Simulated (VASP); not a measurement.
# ZnO in VASP: further runs

ZnO is run at these levels: PBE; tasks: single point.

All numbers are computed with VASP 6.6.1; they aren't measurements. Logs are shortened: lines on timing, memory, paths and dates and some standing lists are left out, and cuts for length are marked.

## Step 1: The cell of the first run

The cell holds a slab with vacuum, 2 atoms: a = 3.114 Å, b = 3.114 Å, c = 28.000 Å, α = 90.00°, β = 90.00°, γ = 120.00°.

## Step 2: Single point, PBE

INCAR

```
  ALGO = Normal
  DIPOL = 0.5 0.5 0.500
  EDIFF = 1E-6
  ENCUT = 520
  GGA = PE
  GGA_COMPAT = F
  IDIPOL = 3
  ISIF = 2
  ISMEAR = 0
  LASPH = T
  LCHARG = F
  LDIPOL = T
  LREAL = F
  LWAVE = F
  NBANDS = 16
  NELM = 120
  NELMDL = -8
  PREC = Accurate
  SIGMA = 0.02
```

KPOINTS

```
k-points
0
Gamma
  9 9 1
```

POSCAR

```
ZnO
1.0
    3.1140000000      0.0000000000      0.0000000000
   -1.5570000000      2.6968031074      0.0000000000
    0.0000000000      0.0000000000     28.0000000000
Zn O
1 1
Direct
    0.3333333333      0.6666666667      0.5076607143
    0.6666666667      0.3333333333      0.4923392857
```

Potentials or basis: VASP PAW PBE potentials, release 64 (Zn, O).

Command:

```console
$ cat potpaw_PBE.64/Zn/POTCAR potpaw_PBE.64/O/POTCAR > POTCAR
$ mpirun -np 1 vasp_std > vasp.out
```

OUTCAR:

```text
EDIFF = 1E-6
   ENCUT = 520
   GGA = PE
   ISIF = 2
   ISMEAR = 0
   LASPH = T
   LREAL = F
   NELM = 120
   NELMDL = -8
   PREC = Accurate

 ion  position               nearest neighbor table
   1  0.333  0.667  0.508-   2 1.85   2 1.85   2 1.85
   2  0.667  0.333  0.492-   1 1.85   1 1.85   1 1.85

  LATTYP: Found a hexagonal cell.
 ALAT       =     3.1140000000
 C/A-ratio  =     8.9916506101

  Lattice vectors:

 A1 = (   3.1140000000,   0.0000000000,   0.0000000000)
 A2 = (  -1.5570000000,   2.6968031074,   0.0000000000)
 A3 = (   0.0000000000,   0.0000000000,  28.0000000000)

Analysis of symmetry for initial positions (statically):
=====================================================================
 Subroutine PRICEL returns:
 Original cell was already a primitive cell.

 Routine SETGRP: Setting up the symmetry group for a
 hexagonal supercell.

 Subroutine GETGRP returns: Found  6 space group operations
 (whereof  6 operations were pure point group operations)
 out of a pool of 24 trial point group operations.

The static configuration has the point symmetry C_3v.

Analysis of symmetry for dynamics (positions and initial velocities):
=====================================================================
 Subroutine PRICEL returns:
 Original cell was already a primitive cell.

 Routine SETGRP: Setting up the symmetry group for a
 hexagonal supercell.

 Subroutine GETGRP returns: Found  6 space group operations
 (whereof  6 operations were pure point group operations)
 out of a pool of 24 trial point group operations.

The dynamic configuration has the point symmetry C_3v.

 Subroutine INISYM returns: Found  6 space group operations
 (whereof  6 operations are pure point group operations),
 and found     1 'primitive' translations

----------------------------------------------------------------------------------------

                                     Primitive cell

  volume of cell :     235.1397

  direct lattice vectors                    reciprocal lattice vectors
     3.114000000  0.000000000  0.000000000     0.321130379  0.185404711  0.000000000
    -1.557000000  2.696803107  0.000000000     0.000000000  0.370809421  0.000000000
     0.000000000  0.000000000 28.000000000     0.000000000  0.000000000  0.035714286

  length of vectors
     3.114000000  3.114000000 28.000000000     0.370809421  0.370809421  0.035714286

  position of ions in fractional coordinates (direct lattice)
     0.333333333  0.666666667  0.507660714
     0.666666667  0.333333333  0.492339286

  ion indices of the primitive-cell ions
   primitive index   ion index
                 1           1
                 2           2

----------------------------------------------------------------------------------------

 KPOINTS: k-points

Automatic generation of k-mesh.
 Grid dimensions read from file:
 generate k-points for:    9    9    1

 Generating k-lattice:

  Cartesian coordinates                     Fractional coordinates (reciprocal lattice)
     0.035681153  0.020600523  0.000000000     0.111111111  0.000000000  0.000000000
     0.000000000  0.041201047  0.000000000     0.000000000  0.111111111  0.000000000
     0.000000000  0.000000000  0.035714286     0.000000000  0.000000000  1.000000000

  Length of vectors
     0.041201047  0.041201047  0.035714286

  Shift w.r.t. Gamma in fractional coordinates (k-lattice)
     0.000000000  0.000000000  0.000000000

 Subroutine IBZKPT returns following result:
 ===========================================

 Found     12 irreducible k-points:

 Following reciprocal coordinates:
            Coordinates               Weight
  0.000000  0.000000  0.000000      1.000000
  0.111111 -0.000000  0.000000      6.000000
  0.222222 -0.000000  0.000000      6.000000
  0.333333 -0.000000  0.000000      6.000000
  0.444444 -0.000000  0.000000      6.000000
  0.111111  0.111111  0.000000      6.000000
  0.222222  0.111111  0.000000     12.000000
  0.333333  0.111111  0.000000     12.000000
  0.444444  0.111111  0.000000      6.000000
  0.222222  0.222222  0.000000      6.000000
  0.333333  0.222222  0.000000     12.000000
  0.333333  0.333333  0.000000      2.000000
   k-points           NKPTS =     12   k-points in BZ     NKDIM =     12   number of bands    NBANDS=     16
   number of dos      NEDOS =    301   number of ions     NIONS =      2
   total plane-waves  NPLWV = 120960
   dimension x,y,z NGX =    24 NGY =   24 NGZ =  210
   dimension x,y,z NGXF=    48 NGYF=   48 NGZF=  420
   ions per type =               1   1
   NGX,Y,Z   is equivalent  to a cutoff of  12.81, 12.81, 12.47 a.u.
   NGXF,Y,Z  is equivalent  to a cutoff of  25.63, 25.63, 24.94 a.u.
 SYSTEM =  unknown system
   PREC   = accura    normal or accurate (medium, high low for compatibility)
   ISTART =      0    job   : 0-new  1-cont  2-samecut
   ICHARG =      2    charge: 1-file 2-atom 10-const
   ISPIN  =      1    spin polarized calculation?
   LNONCOLLINEAR =      F non collinear calculations
   LSORBIT =      F    spin-orbit coupling
   LASPH  =      T    aspherical Exc in radial PAW
   ENCUT  =  520.0 eV  38.22 Ry    6.18 a.u.   5.79  5.79 52.06*2*pi/ulx,y,z
   NELM   =    120;   NELMIN=  2; NELMDL= -8     # of ELM steps
   EDIFF  = 0.1E-05   stopping-criterion for ELM
   LREAL  =      F    real-space projection
   EDIFFG = 0.1E-04   stopping-criterion for IOM
   NSW    =      0    number of steps for IOM
   IBRION =     -1    ionic relax: 0-MD 1-quasi-New 2-CG
   NFREE  =      0    steps in history (QN), initial steepest desc. (CG)
   ISIF   =      2    stress and relaxation
   ISYM   =      2    0-nonsym 1-usesym 2-fastsym
   POTIM  = 0.5000    time-step for ionic-motion
   TEBEG  =    0.0;   TEEND  =   0.0 temperature during run
   PSTRESS=    0.0 pullay stress
   NELECT =      18.0000    total number of electrons
   NUPDOWN=      -1.0000    fix difference up-down
   EMIN   =  10.00;   EMAX   =-10.00  energy-range for DOS
   EFERMI =   0.00;   METHOD = LEGACY
   ISMEAR =     0;   SIGMA  =   0.02  broadening in eV -4-tet -1-fermi 0-gaus
   EFERMI_NEDOS =   21; number of points for ismear=-14 and -15
   IALGO  =     38    algorithm
   IMIX   =      4    mixing-type and parameters
     AMIX     =   0.40;   BMIX     =  1.00
     AMIX_MAG =   1.60;   BMIX_MAG =  1.00
  volume/ion in A,a.u.               =     117.57       793.40
  Fermi-wavevector in a.u.,A,eV,Ry     =   0.695116  1.313578  6.574141  0.483186
  Thomas-Fermi vector in A             =   1.777798
   LORBIT       =      0    0 simple, 1 ext, 2 COOP (PROOUT), +10 PAW based schemes
   GGA     = PE    functional components
   LHFCALC =     F    Hartree Fock is set to
   AEXX    =    0.0000 exact exchange contribution
   IVDW    =     0    specifies the selected vdW correction
   LEPSILON=     F    determine dielectric tensor
   LRPA    =     F    only Hartree local field effects (RPA)
 non-spin polarized calculation
 Gauss-broadening in eV      SIGMA  =   0.02
  energy-cutoff  :      520.00
  volume of cell :      235.14
 maximum number of plane-waves:      6367
 NGX is ok and might be reduce to    24
   NGX = 11   NGY = 11   NGZ =105

 dipolmoment           0.000000      0.000000      0.000000 electrons x Angstroem

 number of electron      17.9999993 magnetization

 dipolmoment           0.000000      0.000000     -0.122704 electrons x Angstroem

 Free energy of the ion-electron system (eV)
  ---------------------------------------------------
  ext. energy  EPLUGINS =         0.00000000
  ---------------------------------------------------
  free energy    TOTEN  =        -8.07140776 eV

  energy without entropy =       -8.07140776  energy(sigma->0) =       -8.07140776

 E-fermi :  -4.2639     XC(G=0):  -1.5536

 val. band max:       -4.3525418625   @ k =   0.0000   0.0000   0.0000
 cond. band min:      -3.1246132772   @ k =   0.0000   0.0000   0.0000
 fundamental gap:      1.2279285853
 Fermi energy:        -4.2639352366

 k-point     1 :       0.0000    0.0000    0.0000
  band No.  band energies     occupation
      1     -22.5403      2.00000
      2     -10.9440      2.00000
      3     -10.9440      2.00000
      4      -9.8285      2.00000
      5      -9.3966      2.00000
      6      -9.3966      2.00000
[... 8 lines left out ...]
     15       1.9501      0.00000
     16       2.1507      0.00000

 k-point     2 :       0.1111   -0.0000    0.0000
  band No.  band energies     occupation
      1     -22.4723      2.00000
      2     -10.9839      2.00000
      3     -10.8650      2.00000
      4      -9.8277      2.00000
      5      -9.4345      2.00000
      6      -9.3989      2.00000
[... 8 lines left out ...]
     15       2.2109      0.00000
     16       2.3975      0.00000

 k-point     3 :       0.2222   -0.0000    0.0000
  band No.  band energies     occupation
      1     -22.2968      2.00000
      2     -11.0329      2.00000
      3     -10.6527      2.00000
      4      -9.8564      2.00000
      5      -9.4544      2.00000
      6      -9.3960      2.00000
[... 8 lines left out ...]
     15       2.9698      0.00000
     16       3.1451      0.00000

 k-point     4 :       0.3333   -0.0000    0.0000
  band No.  band energies     occupation
      1     -22.0907      2.00000
      2     -10.9850      2.00000
      3     -10.3905      2.00000
      4      -9.8714      2.00000
      5      -9.4031      2.00000
      6      -9.3626      2.00000
[... 8 lines left out ...]
     15       4.1487      0.00000
     16       4.2915      0.00000
[... 96 lines left out ...]
 k-point    10 :       0.2222    0.2222    0.0000
  band No.  band energies     occupation
      1     -22.0010      2.00000
      2     -10.7584      2.00000
      3     -10.3802      2.00000
      4      -9.8798      2.00000
      5      -9.3979      2.00000
      6      -9.2725      2.00000
[... 8 lines left out ...]
     15       4.5424      0.00000
     16       4.9738      0.00000

 k-point    11 :       0.3333    0.2222    0.0000
  band No.  band energies     occupation
      1     -21.8967      2.00000
      2     -10.4962      2.00000
      3     -10.2454      2.00000
      4      -9.8727      2.00000
      5      -9.3873      2.00000
      6      -9.0169      2.00000
[... 8 lines left out ...]
     15       5.3823      0.00000
     16       5.8750      0.00000

 k-point    12 :       0.3333    0.3333    0.0000
  band No.  band energies     occupation
      1     -21.8616      2.00000
      2     -10.2646      2.00000
      3     -10.1813      2.00000
      4      -9.9484      2.00000
      5      -9.4126      2.00000
      6      -8.6800      2.00000
[... 8 lines left out ...]
     15       6.1870      0.00000
     16       6.3361      0.00000

------------------------ aborting loop because EDIFF is reached ----------------------------------------

 vacuum level on the upper side and lower side of the slab       (xc-potential included)        -1.303         1.291

  FORCE on cell =-STRESS in cart. coord.  units (eV):
  Direction    XX          YY          ZZ          XY          YZ          ZX
  --------------------------------------------------------------------------------------
  -------------------------------------------------------------------------------------
  Total        3.4709046      3.4709046     -0.3635072      0.0000000      0.0000000      0.0000000
  in kB       23.6497949     23.6497949     -2.4768387      0.0000000      0.0000000      0.0000000
  external PRESSURE =      14.9409170 kB  Pullay stress =       0.0000000 kB

 VOLUME and BASIS-vectors are now :
 -----------------------------------------------------------------------------
  energy-cutoff  :      520.00
  volume of cell :      235.14
      direct lattice vectors                 reciprocal lattice vectors
     3.114000000  0.000000000  0.000000000     0.321130379  0.185404711  0.000000000
    -1.557000000  2.696803107  0.000000000     0.000000000  0.370809421  0.000000000
     0.000000000  0.000000000 28.000000000     0.000000000  0.000000000  0.035714286

 POSITION                                       TOTAL-FORCE (eV/Angst)
 -----------------------------------------------------------------------------------
     -0.00000      1.79787     14.21450        -0.000000     -0.000000     -0.807534
      1.55700      0.89893     13.78550         0.000000      0.000000      0.807534
 -----------------------------------------------------------------------------------
    total drift:                               -0.000000      0.000001     -0.003946

  FREE ENERGIE OF THE ION-ELECTRON SYSTEM (eV)
  ---------------------------------------------------
  free  energy   TOTEN  =        -8.0714077628 eV

  energy  without entropy=       -8.0714077628  energy(sigma->0) =       -8.07140776

 vacuum level on the upper side and lower side of the slab        -0.681         1.963
```

Wall time 2 min (1 thread of Intel Xeon (Emerald Rapids), shared host); peak memory 0.34 GiB.

Results:

```yaml
Free_energy: -8.0714 eV
Largest_force: 0.808 eV/Å
Band_gap_on_the_k_mesh: 1.23 eV
```

Forces in eV/Å, atoms in the order of the input:
```
Zn   0.000  0.000 -0.808
O    0.000  0.000  0.808
```

Levels at points of the mesh, in eV from the valence-band top:
```csv
k point,band 5,band 6,band 7,band 8,band 9,band 10,band 11,band 12,band 13,band 14
"(0.00, 0.00, 0.00)",-5.04,-5.04,-3.27,0.00,0.00,1.23,3.59,4.04,4.84,5.63
```

## Step 3: Single point, PBE

This run uses another cell than the first one.

INCAR

```
  PREC = Accurate
  ENCUT = 520
  EDIFF = 1E-6
  ISMEAR = 0
  SIGMA = 0.02
  LREAL = False
  LASPH = True
  NELM = 120
  ALGO = Normal
  ISIF = 2
  LWAVE = False
  LCHARG = True
  LDIPOL = True
  IDIPOL = 3
  DIPOL = 0.5 0.5 0.500
  GGA = PE
  LELF = True
  LVHAR = True
  LVACPOTAV = True
  NBANDS = 16
  GGA_COMPAT = False
  NELMDL = -8
```

KPOINTS

```
regular mesh
0
Gamma
  9 9 1
```

POSCAR

```
ZnO
1.0
    3.2410000000      0.0000000000      0.0000000000
   -1.6205000000      2.8067883337      0.0000000000
    0.0000000000      0.0000000000     28.0000000000
Zn O
1 1
Direct
    0.3333333333      0.6666666667      0.5178571429
    0.6666666667      0.3333333333      0.4821428571
```

Potentials or basis: VASP PAW PBE potentials, release 64 (Zn, O).

Command:

```console
$ cat potpaw_PBE.64/Zn/POTCAR potpaw_PBE.64/O/POTCAR > POTCAR
$ mpirun -np 1 vasp_std > vasp.out
```

Wall time 71 s (1 thread of Intel Xeon (Emerald Rapids), shared host); peak memory 0.36 GiB.

Results (log left out):

```
Free energy            : -6.7221 eV
Largest force          : 3.886 eV/Å
Band gap on the k mesh : 0.34 eV
```

Forces on the atoms (eV/Å):
```
Zn   0.000  0.000 -3.886
O    0.000  0.000  3.886
```

Levels at points of the mesh, in eV from the valence-band top:
| k point | band 5 | band 6 | band 7 | band 8 | band 9 | band 10 | band 11 | band 12 | band 13 | band 14 |
| --- | --- | --- | --- | --- | --- | --- | --- | --- | --- | --- |
| (0.00, 0.00, 0.00) | -5.28 | -5.28 | -3.45 | 0.00 | 0.00 | 0.34 | 3.12 | 3.67 | 4.61 | 5.63 |

Caveat: semilocal functionals underestimate gaps, and a narrow one can read as zero.

## Step 4: Single point, PBE

This run uses another cell than the first one.

INCAR

```
SYSTEM = ZnO
ALGO     = Normal         ! electronic algorithm
DIPOL    = 0.5 0.5 0.500
EDIFF    = 1E-6           ! SCF threshold, eV
ENCUT    = 520            ! plane-wave cutoff, eV
GGA      = PE             ! functional
GGA_COMPAT= .FALSE.      
IDIPOL   = 3            
ISIF     = 2              ! what is computed and relaxed
ISMEAR   = 0              ! smearing method
LASPH    = .TRUE.         ! aspherical terms in the spheres
LCHARG   = .FALSE.        ! write CHGCAR
LDIPOL   = .TRUE.       
LREAL    = .FALSE.        ! projectors in reciprocal space
LWAVE    = .FALSE.        ! write WAVECAR
NBANDS   = 16             ! bands
NELM     = 120            ! most SCF steps
NELMDL   = -8           
PREC     = Accurate       ! precision mode
SIGMA    = 0.02           ! smearing width, eV
```

KPOINTS

```
k-points
0
G
  9 9 1
  0 0 0
```

POSCAR

```
ZnO
1.0
    3.2410000000      0.0000000000      0.0000000000
   -1.6205000000      2.8067883337      0.0000000000
    0.0000000000      0.0000000000     28.0000000000
Zn O
1 1
Direct
    0.3333333333      0.6666666667      0.5153035714
    0.6666666667      0.3333333333      0.4846964286
```

Command:

```console
$ cat potpaw_PBE.64/Zn/POTCAR potpaw_PBE.64/O/POTCAR > POTCAR
$ mpirun -np 1 vasp_std > vasp.out
```

It took 72 s on 1 thread of Intel Xeon 8481C, shared host; peak memory 0.36 GiB.

It converged, with:

```
Free energy            : -7.2362 eV
Largest force          : 3.285 eV/Å
Band gap on the k mesh : 0.70 eV
```

Forces in eV/Å, atoms in the order of the input:
```
Zn   0.000  0.000 -3.285
O    0.000  0.000  3.285
```

Levels at points of the mesh, in eV from the valence-band top:
| k point | band 6 | band 7 | band 8 | band 9 | band 10 | band 11 | band 12 | band 13 |
| --- | --- | --- | --- | --- | --- | --- | --- | --- |
| (0.00, 0.00, 0.00) | -5.04 | -3.11 | 0.00 | 0.00 | 0.70 | 3.37 | 3.91 | 4.81 |

Caveat: semilocal functionals underestimate gaps, and a narrow one can read as zero.

(Part 1 of 2 ends here.)
